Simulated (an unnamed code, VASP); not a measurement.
## One calculation of As, two programs

```xyz
2
Lattice="1.8799 1.0854 3.3288 -1.8799 1.0854 3.3288 0.0000 -2.1707 3.3288" Properties=species:S:1:pos:R:3 pbc="T T T"
As    0.0000    0.0000    2.3024
As    0.0000    0.0000    7.6841
```

Alike in both runs: functional LDA; k mesh 15 × 15 × 15; occupations gaussian, width 0.1 eV; no spin polarisation.

The unnamed code relaxed the structure, and its values are those at the end. VASP's run is a single point on that final structure, the one shown.

|  | VASP | unnamed code |
| --- | --- | --- |
| version | VASP 6.6.1 | unnamed code |
| potentials or method | VASP PAW LDA potentials, release 64 (As), cutoff 520 eV | scalar-relativistic, plane waves, PAW |
| valence electrons in the cell | 10 | 30 |

The unnamed code gave:

| Property | Result |
| --- | --- |
| gap on the k mesh at the Fermi level (eV) | none |
| pressure (GPa) | 0.0 |
| rms of the force components (eV/Å) | 0.000 |

Problem. Which values does VASP return?

Solution. gap on the k mesh at the Fermi level (eV): none; pressure (GPa): 0.4; rms of the force components (eV/Å): 0.037.

LDA's correlation is that of Perdew and Zunger in VASP and of Perdew and Wang (1992) in the unnamed code. A gap of «none» marks a metal or a gap that the smearing closes. VASP's potentials hold 10 valence electrons a cell and the unnamed code's 30, so a difference there can come from the potentials and not from the codes.

How long it took:

|  | unnamed code | VASP |
| --- | --- | --- |
| wall time | 95 s | not given |
| run on | 2 threads | 1 core |
| processor | Intel Xeon at 2.6 GHz (Ice Lake) | Intel Xeon 6975P-C (Granite Rapids) |
| launch command | `dft run input.yaml --threads 2 --pin off --max-ram 6144MiB --backend cpu --events-out ev --progress --plain --runs-dir out` | `mpirun -np 1 vasp_std > vasp.out` |

Each time is that of a single run on a host shared with other jobs, which can slow it. The unnamed code's time covers its whole relaxation, of 8 steps. The unnamed code was a development build.
